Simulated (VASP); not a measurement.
# Zn16Se15 (a cell with a defect) in VASP: a series of runs

Runs on Zn16Se15 (a cell with a defect). Level: PBE. Tasks: single point.

Program: VASP 6.6.1. These are calculated values, not measurements. Logs are shortened: lines on timing, memory, paths and dates and some standing lists are left out, and cuts for length are marked.

### Step 1. The cell of the first run

The cell holds a defect, 31 atoms: a = 9.812 Å, b = 9.812 Å, c = 9.812 Å, α = 109.47°, β = 109.47°, γ = 109.47°.

### Step 2. Single point, PBE, collinear spin

INCAR

```
SYSTEM = Zn16Se15
PREC = Accurate ; ENCUT = 400
EDIFF = 1E-6 ; ISMEAR = 0
SIGMA = 0.01 ; LREAL = Auto
LASPH = .True. ; NELM = 200
ALGO = Normal ; ISIF = 2
LWAVE = .False. ; LCHARG = .True.
ISPIN = 2 ; MAGMOM = 0 0 0 0 0 0.07 0 0 0.07 0.07 0 0 0 0 0.07 0 0.01 0.02 0.01 0.02 0.01 0.01 0.01 0.01 0.01 0.01 0.02 0.01 0.01 0.01 0.01
LORBIT = 11 ; NUPDOWN = 1.0
GGA = PE ; LELF = .True.
LVHAR = .True. ; NBANDS = 166
NELECT = 283.0 ; GGA_COMPAT = .False.
```

KPOINTS

```
Automatic mesh
0
Gamma
  1 1 1
  0.25 0.25 0.25
```

POSCAR

```
Zn16Se15
1.0
   -5.6648850000      5.6648850000     -5.6648850000
    5.6648850000      5.6648850000      5.6648850000
    5.6648850000     -5.6648850000     -5.6648850000
Zn Se
16 15
Direct
   -0.0021201626     -0.0064675699     -0.0021201626
    0.0021201626      0.2500000000      0.7456525927
    0.0021201626      0.4956525927      0.5000000000
   -0.0021201626      0.7478798374      0.2435324301
    0.2543474073      0.0043474073      0.7564675699
    0.3086511207      0.2500000000      0.5000000000
    0.2543474073      0.5064675699      0.2543474073
    0.2435324301      0.7478798374     -0.0021201626
    0.5000000000      0.0586511207      0.5000000000
    0.5000000000      0.2500000000      0.3086511207
    0.5000000000      0.4956525927      0.0021201626
    0.5000000000      0.7521201626      0.7456525927
    0.7564675699      0.0043474073      0.2543474073
    0.7456525927      0.2500000000      0.0021201626
    0.6913488793      0.4413488793      0.6913488793
    0.7456525927      0.7521201626      0.5000000000
    0.0123562679      0.0080887638      0.2580887638
    0.0000000000      0.2500000000      0.0000000000
   -0.0123562679      0.4957324959      0.7457324959
    0.0000000000      0.7500000000      0.5000000000
    0.2580887638      0.0080887638      0.0123562679
    0.2542675041      0.2500000000      0.7419112362
    0.2542675041      0.4919112362      0.5000000000
    0.2580887638      0.7623562679      0.2580887638
    0.5000000000      0.0042675041      0.7419112362
    0.5000000000      0.4919112362      0.2542675041
    0.5000000000      0.7500000000      0.0000000000
    0.7419112362      0.0042675041      0.5000000000
    0.7419112362      0.2500000000      0.2542675041
    0.7457324959      0.4957324959     -0.0123562679
    0.7457324959      0.7376437321      0.7457324959
```

Potentials or basis: VASP PAW PBE potentials, release 64 (Zn, Se).

On the command line:

```bash
cat potpaw_PBE.64/Zn/POTCAR potpaw_PBE.64/Se/POTCAR > POTCAR
mpirun -np 1 vasp_std > vasp.out
```

OUTCAR:

```text
SYSTEM = Zn16Se15
   PREC = Accurate
   ENCUT = 400
   EDIFF = 1E-6
   ISMEAR = 0
   LREAL = Auto
   LASPH = .True.
   NELM = 200
   ISIF = 2
   ISPIN = 2
   LORBIT = 11
   NUPDOWN = 1.0
   GGA = PE
   NELECT = 283.0

 ion  position               nearest neighbor table
   1  0.998  0.994  0.998-  17 2.46  21 2.46  31 2.49  18 2.50
   2  0.002  0.250  0.746-  19 2.46  28 2.46  22 2.49  18 2.50
   3  0.002  0.496  0.500-  19 2.46  29 2.46  23 2.49  20 2.50
   4  0.998  0.748  0.244-  17 2.46  24 2.46  30 2.49  20 2.50
   5  0.254  0.004  0.756-  22 2.46  25 2.46  21 2.49  20 2.50
   6  0.309  0.250  0.500-  22 2.60  23 2.60  17 2.60
   7  0.254  0.506  0.254-  23 2.46  26 2.46  24 2.49  18 2.50
   8  0.244  0.748  0.998-  21 2.46  24 2.46  19 2.49  27 2.50
   9  0.500  0.059  0.500-  24 2.60  25 2.60  28 2.60
  10  0.500  0.250  0.309-  26 2.60  29 2.60  21 2.60
  11  0.500  0.496  0.002-  22 2.46  30 2.46  26 2.49  27 2.50
  12  0.500  0.752  0.746-  23 2.46  31 2.46  25 2.49  27 2.50
  13  0.756  0.004  0.254-  28 2.46  29 2.46  17 2.49  27 2.50
  14  0.746  0.250  0.002-  25 2.46  30 2.46  29 2.49  18 2.50
  15  0.691  0.441  0.691-  19 2.60  30 2.60  31 2.60
  16  0.746  0.752  0.500-  26 2.46  31 2.46  28 2.49  20 2.50
  17  0.012  0.008  0.258-   4 2.46   1 2.46  13 2.49   6 2.60
  18  0.000  0.250  0.000-   1 2.50   2 2.50   7 2.50  14 2.50
  19  0.988  0.496  0.746-   2 2.46   3 2.46   8 2.49  15 2.60
  20  0.000  0.750  0.500-   3 2.50   4 2.50   5 2.50  16 2.50
  21  0.258  0.008  0.012-   8 2.46   1 2.46   5 2.49  10 2.60
[... 8 lines left out ...]
  30  0.746  0.496  0.988-  11 2.46  14 2.46   4 2.49  15 2.60
  31  0.746  0.738  0.746-  12 2.46  16 2.46   1 2.49  15 2.60

  LATTYP: Found a body centered cubic cell.
 ALAT       =    11.3297700000

  Lattice vectors:

 A1 = (  -5.6648850000,   5.6648850000,  -5.6648850000)
 A2 = (   5.6648850000,   5.6648850000,   5.6648850000)
 A3 = (   5.6648850000,  -5.6648850000,  -5.6648850000)

Analysis of symmetry for initial positions (statically):
=====================================================================
 Subroutine PRICEL returns:
 Original cell was already a primitive cell.

 Routine SETGRP: Setting up the symmetry group for a
 body centered cubic supercell.

 Subroutine GETGRP returns: Found 24 space group operations
 (whereof  2 operations were pure point group operations)
 out of a pool of 48 trial point group operations.

The static configuration has the point symmetry C_1h.
 The point group associated with its full space group is T_d .

Analysis of symmetry for dynamics (positions and initial velocities):
=====================================================================
 Subroutine PRICEL returns:
 Original cell was already a primitive cell.

[... 202 lines left out ...]
  free energy    TOTEN  =       -85.65585418 eV

  energy without entropy =      -85.64814106  energy(sigma->0) =      -85.65199762

 E-fermi :   1.0846     XC(G=0):  -9.2529

 val. band max:        1.0031559106   @ k =   0.2500   0.2500   0.2500
 cond. band min:       3.2708891246   @ k =   0.2500   0.2500   0.2500
 fundamental gap:      2.2677332139
 Fermi energy:         3.2678434442

 spin component 1

 k-point     1 :       0.2500    0.2500    0.2500
  band No.  band energies     occupation
      1     -11.3586      1.00000
      2     -11.3586      1.00000
      3     -11.3586      1.00000
      4     -11.2791      1.00000
      5     -10.8427      1.00000
      6     -10.8427      1.00000
[... 145 lines left out ...]
    152       5.1313      0.00000
    153       5.1313      0.00000
 Fermi energy:         1.0845996623

 spin component 2

 k-point     1 :       0.2500    0.2500    0.2500
  band No.  band energies     occupation
      1     -11.3422      1.00000
      2     -11.3422      1.00000
      3     -11.3422      1.00000
      4     -11.2614      1.00000
      5     -10.8266      1.00000
      6     -10.8266      1.00000
[... 145 lines left out ...]
    152       5.1558      0.00000
    153       5.1558      0.00000
 [bands above 153 left out]

------------------------ aborting loop because EDIFF is reached ----------------------------------------

  FORCE on cell =-STRESS in cart. coord.  units (eV):
  Direction    XX          YY          ZZ          XY          YZ          ZX
  --------------------------------------------------------------------------------------
  -------------------------------------------------------------------------------------
  Total        6.3426161      6.3426161      6.3426161      0.0000000      0.0000000      0.0000000
  in kB       13.9748040     13.9748040     13.9748040      0.0000000      0.0000000      0.0000000
  external PRESSURE =      13.9748040 kB  Pullay stress =       0.0000000 kB

 VOLUME and BASIS-vectors are now :
 -----------------------------------------------------------------------------
  energy-cutoff  :      400.00
  volume of cell :      727.17
      direct lattice vectors                 reciprocal lattice vectors
    -5.664885000  5.664885000 -5.664885000     0.000000000  0.088263045 -0.088263045
     5.664885000  5.664885000  5.664885000     0.088263045  0.088263045  0.000000000
     5.664885000 -5.664885000 -5.664885000     0.088263045  0.000000000 -0.088263045

 POSITION                                       TOTAL-FORCE (eV/Angst)
 -----------------------------------------------------------------------------------
      5.62825      5.62825     -5.67750         0.000710      0.000710      0.001680
      5.62825     -2.79580     -2.81983         0.000710     -0.000710     -0.001680
      5.62825     -0.01262     -0.03664         0.000710      0.001680      0.000710
     -0.03664      8.50994     -2.79580         0.000710     -0.001680     -0.000710
      2.86908     -2.81983     -5.70152        -0.000710     -0.001680      0.000710
      2.50019      0.33225     -3.16469        -0.009256      0.009256     -0.009256
[... 23 lines left out ...]
      4.17867      1.43787     -7.01111        -0.002348     -0.006692      0.002348
      4.17867      4.17867     -4.27031        -0.002348     -0.002348      0.006692
 -----------------------------------------------------------------------------------
    total drift:                                0.000134      0.000134     -0.000134

  FREE ENERGIE OF THE ION-ELECTRON SYSTEM (eV)
  ---------------------------------------------------
  free  energy   TOTEN  =       -85.6558541798 eV

  energy  without entropy=      -85.6481410639  energy(sigma->0) =      -85.65199762

 total charge

# of ion       s       p       d       tot
------------------------------------------
    1        0.531   0.432   9.783  10.747
    2        0.531   0.432   9.783  10.747
    3        0.531   0.432   9.783  10.747
    4        0.531   0.432   9.783  10.747
    5        0.531   0.432   9.783  10.747
    6        0.557   0.311   9.758  10.626
[... 23 lines left out ...]
   30        1.442   2.413   0.027   3.883
   31        1.442   2.413   0.027   3.883
--------------------------------------------------
tot         30.224  42.638 156.837 229.699

 magnetization (x)

# of ion       s       p       d       tot
------------------------------------------
    1        0.003   0.002   0.000   0.006
    2        0.003   0.002   0.000   0.006
    3        0.003   0.002   0.000   0.006
    4        0.003   0.002   0.000   0.006
    5        0.003   0.002   0.000   0.006
    6        0.051   0.014   0.003   0.068
[... 23 lines left out ...]
   30        0.004   0.009   0.001   0.014
   31        0.004   0.009   0.001   0.014
--------------------------------------------------
tot          0.293   0.231   0.027   0.551
```

Run time: 8.3 min. Hardware: 1 thread of Intel Xeon Platinum 8259CL at 2.50GHz (Skylake/Cascade Lake), shared host; peak memory 0.78 GiB.

Results:

```
Free energy                                           : -85.6559 eV
Largest force                                         : 0.016 eV/Å
Net moment                                            : 1.00 μB per cell
Site moments                                          : Zn +0.01, +0.07 (each value once); Se +0.01 μB
Valence electrons inside the program's atomic spheres : Zn 10.75, 10.63 (each value once); Se 3.88
```

Forces in eV/Å, atoms in the order of the input:
```
Zn   0.001  0.001  0.002
Zn   0.001 -0.001 -0.002
Zn   0.001  0.002  0.001
Zn   0.001 -0.002 -0.001
Zn  -0.001 -0.002  0.001
Zn  -0.009  0.009 -0.009
Zn  -0.001 -0.001  0.002
Zn  -0.002  0.001 -0.001
Zn   0.009  0.009  0.009
Zn   0.009 -0.009 -0.009
Zn   0.002  0.001  0.001
Zn   0.002 -0.001 -0.001
Zn  -0.002 -0.001  0.001
Zn  -0.001  0.001 -0.002
Zn  -0.009 -0.009  0.009
Zn  -0.001  0.002 -0.001
Se  -0.007  0.002 -0.002
Se   0.000  0.000  0.000
Se  -0.007 -0.002  0.002
Se   0.000  0.000  0.000
Se   0.002 -0.007 -0.002
Se  -0.002  0.002 -0.007
Se  -0.002  0.007 -0.002
Se   0.002  0.002  0.007
Se   0.007  0.002  0.002
Se   0.007 -0.002 -0.002
Se   0.000  0.000  0.000
Se   0.002  0.007  0.002
Se   0.002 -0.002 -0.007
Se  -0.002 -0.007  0.002
Se  -0.002 -0.002  0.007
```

Caveat: the k points lie up to 0.78 Å⁻¹ apart; the cell carries a net charge on a neutralising background, which shifts energy and pressure; the cell is charged against a uniform background, so pressure and absolute levels hang on convention; the total moment is fixed, so each spin has its own Fermi level and the state may be an excited one.

### Step 3. Single point, PBE, collinear spin

INCAR

```
ALGO = Normal
EDIFF = 1E-6
ENCUT = 400
GGA = PE
GGA_COMPAT = False
ISIF = 2
ISMEAR = 0
ISPIN = 2
LASPH = True
LCHARG = False
LORBIT = 11
LREAL = Auto
LWAVE = False
MAGMOM = 0 0 0 0 0 0.03 0 0 0.03 0.03 0 0 0 0 0.03 0 0.01 0 0.01 0 0.01 0.01 0.01 0.01 0.01 0.01 0 0.01 0.01 0.01 0.01
NBANDS = 166
NELECT = 281.0
NELM = 200
NUPDOWN = 1.0
PREC = Accurate
SIGMA = 0.01
```

KPOINTS is that of step 2.

POSCAR

```
Zn16Se15
1.0
   -5.6648850000      5.6648850000     -5.6648850000
    5.6648850000      5.6648850000      5.6648850000
    5.6648850000     -5.6648850000     -5.6648850000
Zn Se
16 15
Direct
   -0.0019777155     -0.0007773220     -0.0019777155
    0.0019777155      0.2500000000      0.7512003936
    0.0019777155      0.5012003936      0.5000000000
   -0.0019777155      0.7480222845      0.2492226780
    0.2487996064     -0.0012003936      0.7507773220
    0.2390634391      0.2500000000      0.5000000000
    0.2487996064      0.5007773220      0.2487996064
    0.2492226780      0.7480222845     -0.0019777155
    0.5000000000     -0.0109365609      0.5000000000
    0.5000000000      0.2500000000      0.2390634391
    0.5000000000      0.5012003936      0.0019777155
    0.5000000000      0.7519777155      0.7512003936
    0.7507773220     -0.0012003936      0.2487996064
    0.7512003936      0.2500000000      0.0019777155
    0.7609365609      0.5109365609      0.7609365609
    0.7512003936      0.7519777155      0.5000000000
    0.0019071890     -0.0011851054      0.2488148946
    0.0000000000      0.2500000000      0.0000000000
   -0.0019071890      0.4969077056      0.7469077056
    0.0000000000      0.7500000000      0.5000000000
    0.2488148946     -0.0011851054      0.0019071890
    0.2530922944      0.2500000000      0.7511851054
    0.2530922944      0.5011851054      0.5000000000
    0.2488148946      0.7519071890      0.2488148946
    0.5000000000      0.0030922944      0.7511851054
    0.5000000000      0.5011851054      0.2530922944
    0.5000000000      0.7500000000      0.0000000000
    0.7511851054      0.0030922944      0.5000000000
    0.7511851054      0.2500000000      0.2530922944
    0.7469077056      0.4969077056     -0.0019071890
    0.7469077056      0.7480928110      0.7469077056
```

Potentials or basis: VASP PAW PBE potentials, release 64 (Zn, Se).

On the command line:

```bash
cat potpaw_PBE.64/Zn/POTCAR potpaw_PBE.64/Se/POTCAR > POTCAR
mpirun -np 1 vasp_std > vasp.out
```

Run time: 7.6 min. Hardware: 1 thread of Intel Xeon Platinum 8259CL at 2.50GHz (Skylake/Cascade Lake), shared host; peak memory 0.78 GiB.

The run converged. Its results:

| Item | Value |
| --- | --- |
| Free energy | -90.7267 eV |
| Largest force | 0.015 eV/Å |
| Net moment | 1.00 μB per cell |
| Site moments | Zn +0.00, +0.04 (each value once); Se +0.01, +0.00 (each value once) μB |
| Valence electrons inside the program's atomic spheres | Zn 10.76, 10.70 (each value once); Se 3.89 |

Forces on the atoms (eV/Å):
```
Zn   0.009  0.009  0.008
Zn   0.009 -0.009 -0.008
Zn   0.009  0.008  0.009
Zn   0.009 -0.008 -0.009
Zn  -0.009 -0.008  0.009
Zn  -0.007  0.007 -0.007
Zn  -0.009 -0.009  0.008
Zn  -0.008  0.009 -0.009
Zn   0.007  0.007  0.007
Zn   0.007 -0.007 -0.007
Zn   0.008  0.009  0.009
Zn   0.008 -0.009 -0.009
Zn  -0.008 -0.009  0.009
Zn  -0.009  0.009 -0.008
Zn  -0.007 -0.007  0.007
Zn  -0.009  0.008 -0.009
Se   0.003 -0.002  0.002
Se   0.000  0.000  0.000
Se   0.003  0.002 -0.002
Se   0.000  0.000  0.000
Se  -0.002  0.003  0.002
Se   0.002 -0.002  0.003
Se   0.002 -0.003  0.002
Se  -0.002 -0.002 -0.003
Se  -0.003 -0.002 -0.002
Se  -0.003  0.002  0.002
Se   0.000  0.000  0.000
Se  -0.002 -0.003 -0.002
Se  -0.002  0.002  0.003
Se   0.002  0.003 -0.002
Se   0.002  0.002 -0.003
```

Caveat: the k points lie up to 0.78 Å⁻¹ apart; the cell carries a net charge on a neutralising background, which shifts energy and pressure; the cell is charged against a uniform background, so pressure and absolute levels hang on convention; the total moment is fixed, so each spin has its own Fermi level and the state may be an excited one.
